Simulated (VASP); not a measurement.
# ZrC4 (I4/m) in VASP: relaxation of cell and atoms with PBE

Aim: the relaxation of cell and atoms of ZrC4 with PBE.

Everything below comes from runs of VASP 6.6.1. Logs are shortened: lines on timing, memory, paths and dates and some standing lists are left out, and cuts for length are marked.

### Step 1. The cell of the first run

It takes space group I4/m (No. 87, tetragonal). Conventional cell: a = 5.365 Å, b = 5.365 Å, c = 3.447 Å, α = 90.00°, β = 90.00°, γ = 90.00°. Within 3.2 Å of Zr (site symmetry 4/m) lie 16 C at 2.35 to 3.15 Å. Within 1.9 Å of C (site symmetry m) lie 1 C at 1.44 Å.

The cell was generated, and may not be a known phase.

### Step 2. Relaxation of cell and atoms, PBE

INCAR reads:

```
  PREC = Accurate
  ENCUT = 600
  EDIFF = 1E-6
  ISMEAR = 0
  SIGMA = 0.1
  LREAL = F
  LASPH = T
  NELM = 60
  ALGO = Normal
  ISIF = 3
  LWAVE = F
  LCHARG = F
  GGA = PE
  IBRION = 2
  NSW = 100
  EDIFFG = -0.01
```

KPOINTS reads:

```
Automatic mesh
0
Gamma
  14 14 14
```

POSCAR reads:

```
ZrC4
1.0
   -2.6824966116      2.6824966116      1.7235470120
    2.6824966116     -2.6824966116      1.7235470120
    2.6824966116      2.6824966116     -1.7235470120
Zr C
1 4
Direct
    0.0000000000      0.0000000000      0.0000000000
    0.5765136990      0.1101975452      0.6867112442
    0.8898024548      0.5765136990      0.4663161538
    0.4234863010      0.8898024548      0.3132887558
    0.1101975452      0.4234863010      0.5336838462
```

Potentials or basis: VASP PAW PBE potentials, release 64 (Zr_sv, C).

On the command line:

```bash
> cat potpaw_PBE.64/Zr_sv/POTCAR potpaw_PBE.64/C/POTCAR > POTCAR
> mpirun -np 1 vasp_std > vasp.out
```

OUTCAR:

```text
PREC = Accurate
   ENCUT = 600
   EDIFF = 1E-6
   ISMEAR = 0
   LREAL = F
   LASPH = T
   NELM = 60
   ISIF = 3
   GGA = PE
   IBRION = 2
   NSW = 100
   EDIFFG = -0.01

 ion  position               nearest neighbor table
   1  0.000  0.000  0.000-   5 2.35   3 2.35   4 2.35   2 2.35   3 2.74   5 2.74   3 2.74   5 2.74
                             2 2.74   4 2.74   4 2.74   2 2.74
   2  0.577  0.110  0.687-   4 1.44   3 2.00   5 2.00   3 2.00   5 2.00   1 2.35   1 2.74   1 2.74

   3  0.890  0.577  0.466-   5 1.44   2 2.00   4 2.00   2 2.00   4 2.00   1 2.35   1 2.74   1 2.74

   4  0.423  0.890  0.313-   2 1.44   5 2.00   3 2.00   5 2.00   3 2.00   1 2.35   1 2.74   1 2.74

   5  0.110  0.423  0.534-   3 1.44   4 2.00   2 2.00   4 2.00   2 2.00   1 2.35   1 2.74   1 2.74

  LATTYP: Found a body centered tetragonal cell.
 ALAT       =     5.3649932232
 C/A-ratio  =     0.6425160071

  Lattice vectors:

 A1 = (  -2.6824966116,   2.6824966116,   1.7235470120)
 A2 = (   2.6824966116,  -2.6824966116,   1.7235470120)
 A3 = (   2.6824966116,   2.6824966116,  -1.7235470120)

Analysis of symmetry for initial positions (statically):
=====================================================================
 Subroutine PRICEL returns:
 Original cell was already a primitive cell.

 Routine SETGRP: Setting up the symmetry group for a
 body centered tetragonal supercell.

 Subroutine GETGRP returns: Found  8 space group operations
 (whereof  8 operations were pure point group operations)
 out of a pool of 16 trial point group operations.

The static configuration has the point symmetry C_4h.

Analysis of symmetry for dynamics (positions and initial velocities):
=====================================================================
 Subroutine PRICEL returns:
 Original cell was already a primitive cell.

 Routine SETGRP: Setting up the symmetry group for a
 body centered tetragonal supercell.

 Subroutine GETGRP returns: Found  8 space group operations
 (whereof  8 operations were pure point group operations)
 out of a pool of 16 trial point group operations.

The dynamic configuration has the point symmetry C_4h.

 Subroutine INISYM returns: Found  8 space group operations
 (whereof  8 operations are pure point group operations),
 and found     1 'primitive' translations

----------------------------------------------------------------------------------------

                                     Primitive cell

  volume of cell :      49.6091

  direct lattice vectors                    reciprocal lattice vectors
    -2.682496612  2.682496612  1.723547012     0.000000000  0.186393525  0.290099427
     2.682496612 -2.682496612  1.723547012     0.186393525  0.000000000  0.290099427
     2.682496612  2.682496612 -1.723547012     0.186393525  0.186393525  0.000000000

  length of vectors
     4.166796185  4.166796185  4.166796185     0.344819117  0.344819117  0.263600251

  position of ions in fractional coordinates (direct lattice)
     0.000000000  0.000000000  0.000000000
     0.576513699  0.110197545  0.686711244
     0.889802455  0.576513699  0.466316154
     0.423486301  0.889802455  0.313288756
     0.110197545  0.423486301  0.533683846

  ion indices of the primitive-cell ions
   primitive index   ion index
                 1           1
                 2           2
                 3           3
                 4           4
                 5           5

----------------------------------------------------------------------------------------

 KPOINTS: Automatic mesh

Automatic generation of k-mesh.
 Grid dimensions read from file:
 generate k-points for:   14   14   14

 Generating k-lattice:

  Cartesian coordinates                     Fractional coordinates (reciprocal lattice)
     0.000000000  0.013313823  0.020721388     0.071428571  0.000000000  0.000000000
     0.013313823  0.000000000  0.020721388     0.000000000  0.071428571  0.000000000
     0.013313823  0.013313823  0.000000000     0.000000000  0.000000000  0.071428571

  Length of vectors
     0.024629937  0.024629937  0.018828589

  Shift w.r.t. Gamma in fractional coordinates (k-lattice)
     0.000000000  0.000000000  0.000000000

 Subroutine IBZKPT returns following result:
 ===========================================

 Found    376 irreducible k-points:

 Following reciprocal coordinates:
            Coordinates               Weight
  0.000000  0.000000  0.000000      1.000000
  0.071429 -0.000000  0.000000      8.000000
  0.142857 -0.000000  0.000000      8.000000
  0.214286  0.000000  0.000000      8.000000
  0.285714  0.000000  0.000000      8.000000
  0.357143 -0.000000  0.000000      8.000000
[... 16 lines left out ...]
 -0.071429  0.428571 -0.000000      8.000000
 -0.357143  0.071429  0.000000      8.000000
 [... further k-points ...]
   k-points           NKPTS =    376   k-points in BZ     NKDIM =    376   number of bands    NBANDS=     18
   number of dos      NEDOS =    301   number of ions     NIONS =      5
   total plane-waves  NPLWV =  46656
   dimension x,y,z NGX =    36 NGY =   36 NGZ =   36
   dimension x,y,z NGXF=    72 NGYF=   72 NGZF=   72
   ions per type =               1   4
   NGX,Y,Z   is equivalent  to a cutoff of  14.36, 14.36, 14.36 a.u.
   NGXF,Y,Z  is equivalent  to a cutoff of  28.73, 28.73, 28.73 a.u.
 SYSTEM =  unknown system
   PREC   = accura    normal or accurate (medium, high low for compatibility)
   ISTART =      0    job   : 0-new  1-cont  2-samecut
   ICHARG =      2    charge: 1-file 2-atom 10-const
   ISPIN  =      1    spin polarized calculation?
   LNONCOLLINEAR =      F non collinear calculations
   LSORBIT =      F    spin-orbit coupling
   LASPH  =      T    aspherical Exc in radial PAW
   ENCUT  =  600.0 eV  44.10 Ry    6.64 a.u.   8.32  8.32  8.32*2*pi/ulx,y,z
   NELM   =     60;   NELMIN=  2; NELMDL= -5     # of ELM steps
   EDIFF  = 0.1E-05   stopping-criterion for ELM
   LREAL  =      F    real-space projection
   EDIFFG = -.1E-01   stopping-criterion for IOM
   NSW    =    100    number of steps for IOM
   IBRION =      2    ionic relax: 0-MD 1-quasi-New 2-CG
   NFREE  =      1    steps in history (QN), initial steepest desc. (CG)
   ISIF   =      3    stress and relaxation
   ISYM   =      2    0-nonsym 1-usesym 2-fastsym
   POTIM  = 0.5000    time-step for ionic-motion
   TEBEG  =    0.0;   TEEND  =   0.0 temperature during run
   PSTRESS=    0.0 pullay stress
   NELECT =      28.0000    total number of electrons
   NUPDOWN=      -1.0000    fix difference up-down
   EMIN   =  10.00;   EMAX   =-10.00  energy-range for DOS
   EFERMI =   0.00;   METHOD = LEGACY
   ISMEAR =     0;   SIGMA  =   0.10  broadening in eV -4-tet -1-fermi 0-gaus
   EFERMI_NEDOS =   21; number of points for ismear=-14 and -15
   IALGO  =     38    algorithm
   IMIX   =      4    mixing-type and parameters
     AMIX     =   0.40;   BMIX     =  1.00
     AMIX_MAG =   1.60;   BMIX_MAG =  1.00
  volume/ion in A,a.u.               =       9.92        66.96
  Fermi-wavevector in a.u.,A,eV,Ry     =   1.352925  2.556657 24.904181  1.830406
  Thomas-Fermi vector in A             =   2.480223
   LORBIT       =      0    0 simple, 1 ext, 2 COOP (PROOUT), +10 PAW based schemes
   GGA     = PE    functional components
   LHFCALC =     F    Hartree Fock is set to
   AEXX    =    0.0000 exact exchange contribution
   IVDW    =     0    specifies the selected vdW correction
   LEPSILON=     F    determine dielectric tensor
   LRPA    =     F    only Hartree local field effects (RPA)
 conjugate gradient relaxation of ions
 non-spin polarized calculation
 Gauss-broadening in eV      SIGMA  =   0.10
  energy-cutoff  :      600.00
  volume of cell :       49.61
 maximum number of plane-waves:      1673
 NGX is ok and might be reduce to    36

--------------------------------------- Ionic step        1  -------------------------------------------

 number of electron      27.9999999 magnetization

 Free energy of the ion-electron system (eV)
  ---------------------------------------------------
  ext. energy  EPLUGINS =         0.00000000
  ---------------------------------------------------
  free energy    TOTEN  =       -37.15830553 eV

  energy without entropy =      -37.15012824  energy(sigma->0) =      -37.15421688

------------------------ aborting loop because EDIFF is reached ----------------------------------------

  FORCE on cell =-STRESS in cart. coord.  units (eV):
  Direction    XX          YY          ZZ          XY          YZ          ZX
  --------------------------------------------------------------------------------------
  -------------------------------------------------------------------------------------
  Total        0.6228840      0.6228840     -1.2307092      0.0000003      0.0000000      0.0000000
  in kB       20.1166769     20.1166769    -39.7470184      0.0000096      0.0000000      0.0000000
  external PRESSURE =       0.1621118 kB  Pullay stress =       0.0000000 kB
[... 258 lines left out ...]
  energy  without entropy=      -37.1808902734  energy(sigma->0) =      -37.18353380

--------------------------------------- Ionic step        8  -------------------------------------------

 number of electron      27.9999999 magnetization

 Free energy of the ion-electron system (eV)
  ---------------------------------------------------
  ext. energy  EPLUGINS =         0.00000000
  ---------------------------------------------------
  free energy    TOTEN  =       -37.18618608 eV

  energy without entropy =      -37.18089896  energy(sigma->0) =      -37.18354252

 E-fermi :   8.6999     XC(G=0): -12.0123

 val. band max:        8.6976656274   @ k =   0.5000   0.5000   0.4286
 cond. band min:       8.7041706265   @ k =  -0.3571   0.1429   0.0000
 fundamental gap:      0.0065049992
 Fermi energy:         8.6999073182

 k-point     1 :       0.0000    0.0000    0.0000
  band No.  band energies     occupation
      1     -40.8598      2.00000
      2     -18.8770      2.00000
      3     -18.8770      2.00000
      4     -18.7007      2.00000
      5     -10.2730      2.00000
      6       0.0966      2.00000
[... 10 lines left out ...]
     17       7.9002      2.00000
     18      13.0775      0.00000
[... 466 lines left out ...]
      2     -18.9250      2.00000
      3     -18.8824      2.00000
      4     -18.8689      2.00000
      5      -9.1970      2.00000
      6      -4.6601      2.00000
[... 10 lines left out ...]
     17      11.7414      0.00000
     18      12.1084      0.00000

 [... further k-points ...]

------------------------ aborting loop because EDIFF is reached ----------------------------------------

  FORCE on cell =-STRESS in cart. coord.  units (eV):
  Direction    XX          YY          ZZ          XY          YZ          ZX
  --------------------------------------------------------------------------------------
  -------------------------------------------------------------------------------------
  Total       -0.0115664     -0.0115664     -0.0242624      0.0000003      0.0000000      0.0000000
  in kB       -0.3787066     -0.3787066     -0.7943959      0.0000099      0.0000000      0.0000000
  external PRESSURE =      -0.5172697 kB  Pullay stress =       0.0000000 kB
[... 20 lines left out ...]
  FREE ENERGIE OF THE ION-ELECTRON SYSTEM (eV)
  ---------------------------------------------------
  free  energy   TOTEN  =       -37.1861860801 eV

  energy  without entropy=      -37.1808989606  energy(sigma->0) =      -37.18354252

 reached required accuracy - stopping structural energy minimisation
```

Wall time 25 min (1 thread of Intel Xeon 6975P-C, shared host); peak memory 0.52 GiB.

What came out:

```
Free energy                           : -37.1862 eV
Relaxed volume                        : 9.79 Å³/atom
Relaxed cell                          : a = 4.166 Å, b = 4.166 Å, c = 4.166 Å, α = 99.42°, β = 99.42°, γ = 132.27°
Space group after relaxing (to 0.1 Å) : I4/m (No. 87)
Energy gained by relaxing             : 5.6 meV/atom
Ionic steps                           : 8
Pressure after relaxing               : -0.1 GPa
Largest force after relaxing          : 0.009 eV/Å
Band gap on the k mesh                : zero (bands 14 and 15 overlap by 2.12 eV)
```

Forces on the atoms (eV/Å):
```
Zr   0.000  0.000  0.000
C   -0.004  0.008  0.000
C    0.008  0.004  0.000
C    0.004 -0.008  0.000
C   -0.008 -0.004  0.000
```

The path:
```csv
step,energy change (eV),largest force (eV/Å),pressure (GPa),volume (Å³)
1,0.0000,0.2476,0.02,49.61
2,-0.0146,0.4213,-3.25,49.61
3,-0.0158,0.2696,-2.70,49.61
4,-0.0248,0.2681,-1.58,49.18
5,-0.0251,0.2702,-1.37,49.10
6,-0.0275,0.1105,0.47,48.88
7,-0.0279,0.0110,-0.04,48.94
8,-0.0279,0.0090,-0.05,48.93
```

Final structure:
```
CELL_PARAMETERS angstrom
-2.69399 2.69399 1.68561
2.69399 -2.69399 1.68561
2.69399 2.69399 -1.68561
ATOMIC_POSITIONS crystal
Zr 0.00000 0.00000 0.00000
C 0.57805 0.11054 0.68858
C 0.88946 0.57805 0.46751
C 0.42195 0.88946 0.31142
C 0.11054 0.42195 0.53249
```

Levels at points of the mesh, in eV from the Fermi level:
| k point | band 11 | band 12 | band 13 | band 14 | band 15 | band 16 | band 17 | band 18 |
| --- | --- | --- | --- | --- | --- | --- | --- | --- |
| (0.00, 0.00, 0.00) | -5.78 | -2.36 | -1.26 | -1.19 | -1.19 | -0.80 | -0.80 | 4.38 |
| (0.50, 0.00, 0.00) | -3.92 | -2.61 | -1.48 | 0.93 | 1.20 | 2.09 | 2.37 | 3.26 |
| (0.50, 0.50, 0.00) | -3.33 | -1.87 | -1.13 | -0.45 | 0.59 | 2.01 | 2.02 | 2.24 |
| (0.50, 0.50, 0.50) | -3.22 | -1.78 | 0.04 | 0.04 | 0.48 | 0.48 | 1.79 | 2.40 |
